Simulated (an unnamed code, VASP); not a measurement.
## Two plane-wave programs on Pt

File INCAR:

```
ALGO = Normal
EDIFF = 1E-6
ENCUT = 520
ISIF = 2
ISMEAR = -1
LASPH = True
LCHARG = False
LREAL = False
LWAVE = False
NBANDS = 11
NELM = 80
PREC = Accurate
SIGMA = 0.1
```

The input KPOINTS:

```
k-points
0
Gamma
  14 14 14
```

POSCAR

```
Pt
1.0
    0.0000000000      1.9474302061      1.9474302061
    1.9474302061      0.0000000000      1.9474302061
    1.9474302061      1.9474302061      0.0000000000
Pt
1
Direct
    0.0000000000      0.0000000000      0.0000000000
```

Input for the unnamed code:

```yaml
crystal:
  lattice:
    - [0.0, 1.9474302061, 1.9474302061]
    - [1.9474302061, 0.0, 1.9474302061]
    - [1.9474302061, 1.9474302061, 0.0]
  atoms:
    - { symbol: Pt, position: [0.0, 0.0, 0.0] }
hamiltonian:
  xc: lda
  pseudopotentials:
    kind: paw
    paw:
      Pt: "pseudopotentials/Pt.paw"
basis:
  ecutwfc: 500
  fft_grid_basis: typed
kpoints:
  mp_grid: { grid: [14, 14, 14], shift: [0, 0, 0] }
magnetization:
  spin_polarized: false
scf:
  occupations: { method: fermi_dirac, width: 0.1 }
  lower_state_search: "off"
output:
  stress: true
```

Alike in both runs: task single point; functional LDA; k mesh 14 × 14 × 14; occupations fermi-dirac, width 0.1 eV; no spin polarisation.

|  | VASP | unnamed code |
| --- | --- | --- |
| version | VASP 6.6.1 | unnamed code |
| potentials or method | VASP PAW LDA potentials, release 64 (Pt), cutoff 520 eV | plane waves (500 eV) with PAW, scalar-relativistic |
| valence electrons in the cell | 10 | 18 |

```csv
,VASP,unnamed code,unnamed code less VASP
pressure (GPa),0.8,0.0,-0.77
```

LDA's correlation is that of Perdew and Zunger in VASP and of Perdew and Wang (1992) in the unnamed code. VASP's potentials hold 10 valence electrons a cell and the unnamed code's 18, so a difference there can come from the potentials and not from the codes.

Spin-orbit coupling is off throughout.

How long it took:

|  | unnamed code | VASP |
| --- | --- | --- |
| wall time | 0.79 s | not given |
| run on | 2 threads | 1 core |
| processor | Arm Neoverse V2 | Intel Xeon Platinum 8559C (Emerald Rapids) |
| launch command | `dft run input.yaml --threads 2 --pin off --max-ram 5120MiB --backend cpu --events-out ev --progress --plain --runs-dir out` | `mpirun -np 1 vasp_std > vasp.out` |

Each time is that of a single run on a shared host, so it is rough. A run may also have computed things that aren't shown. The unnamed code was a development build.
